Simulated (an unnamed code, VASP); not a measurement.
One calculation of Sn, two programs

File INCAR:

```
SYSTEM = Sn
PREC = Accurate ; ENCUT = 520
EDIFF = 1E-7 ; ISMEAR = 0
SIGMA = 0.15 ; LREAL = .FALSE.
LASPH = .TRUE. ; NELM = 60
ALGO = Fast ; ISIF = 2
LWAVE = .FALSE. ; LCHARG = .TRUE.
GGA = PE ; LELF = .TRUE.
LVHAR = .TRUE. ; NBANDS = 21
```

KPOINTS

```
regular mesh
0
G
  12 12 12
  0 0 0
```

POSCAR

```
Sn
1.0
    0.0000000000      3.2780560000      3.2456000000
    3.2456000000      0.0000000000      3.2456000000
    3.2456000000      3.2780560000      0.0000000000
Sn
2
Direct
    0.5000000000      0.5000000000      0.5000000000
    0.7500000000      0.7500000000      0.7500000000
```

Input for the unnamed code:

```yaml
crystal:
  lattice:
    - [0.0, 3.278056, 3.2456]
    - [3.2456, 0.0, 3.2456]
    - [3.2456, 3.278056, 0.0]
  atoms:
    - { symbol: Sn, position: [0.5, 0.5, 0.5] }
    - { symbol: Sn, position: [0.75, 0.75, 0.75] }
basis:
  ecutwfc: 420
kpoints:
  mp_grid: { grid: [12, 12, 12] }
hamiltonian:
  xc: pbe
scf:
  occupations: { method: gaussian, width: 0.15 }
output:
  forces: true
  stress: true
  eigenvalues: true
```

Change from the starting cell: strain +0.0100 x Voigt [0, 1, 0, 0, 0, 0], atoms carried along.

Alike in both runs: task single point; functional PBE; k mesh 12 × 12 × 12; occupations gaussian, width 0.15 eV; no spin polarisation.

|  | VASP | unnamed code |
| --- | --- | --- |
| version | VASP 6.6.1 | unnamed code |
| potentials or method | VASP PAW PBE potentials, release 64 (Sn_d) | scalar-relativistic, plane waves, PAW |
| plane-wave cutoff (eV) | 520 | 420 |
| valence electrons in the cell | 28 | 28 |

|  | VASP | unnamed code | unnamed code less VASP |
| --- | --- | --- | --- |
| gap on the k mesh at the Fermi level (eV) | none | none | - |
| pressure (GPa) | 2.7 | 2.7 | +0.06 |
| traceless stress, the component that is largest in VASP (GPa) | -0.19 | -0.19 | 0.000 |

A gap of «none» marks a metal or a gap that the smearing closes. With one functional, cell and mesh, what is left measures potentials, basis and numerics.

How long it took:

|  | unnamed code | VASP |
| --- | --- | --- |
| wall time | 5.3 s | not given |
| run on | 1 thread | 1 core |
| processor | Intel Xeon 6975P-C (Granite Rapids) | AMD EPYC 9R45 (Zen 5) |
| launch command | `dft run input.yaml --threads 1 --pin off --max-ram 2560MiB --backend cpu --events-out ev --progress --plain --runs-dir out` | `mpirun -np 1 vasp_std > vasp.out` |

Each time is that of a single run on a host shared with other jobs, which can slow it. A run may also have computed things that aren't shown. The unnamed code was a development build. These times show the scale of the cost.
